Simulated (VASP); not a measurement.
Input of a VASP 6.6.1 run:

File INCAR:

```
SYSTEM = Mg
PREC = Accurate
ENCUT = 520
EDIFF = 1E-6
ISMEAR = -1
SIGMA = 0.05
LREAL = .False.
LASPH = .True.
NELM = 80
ALGO = Normal
ISIF = 2
LWAVE = .False.
LCHARG = .True.
GGA = PE
LELF = .True.
LVHAR = .True.
NBANDS = 9
```

File KPOINTS:

```
regular mesh
0
Gamma
  16 16 16
  0 0 0
```

The input POSCAR:

```
Mg
1.0
   -2.4003029345      2.4003029345      1.2951132910
    2.4003029345     -2.4003029345      1.2951132910
    2.4003029345      2.4003029345     -1.2951132910
Mg
2
Direct
   -0.3750000000     -0.1250000000     -0.2500000000
    0.3750000000      0.1250000000      0.2500000000
```

Potentials or basis: VASP PAW PBE potentials, release 64 (Mg).

Run with:

```bash
$ cat potpaw_PBE.64/Mg/POTCAR > POTCAR
$ mpirun -np 1 vasp_std > vasp.out
```

Problem. What does it give for the band gap on the k mesh?

Solution. Zero (bands 2 and 3 overlap by 6.65 eV).

Problem. Predict the pressure.

Solution. 40.3 GPa.

Caveat: the cell stands under pressure.

Time and hardware: the PBE single point behind this (2 atoms in its input) took 80 s of wall time on one MPI rank of Intel Xeon Platinum 8488C (Sapphire Rapids). The host was shared, so the time is rough.
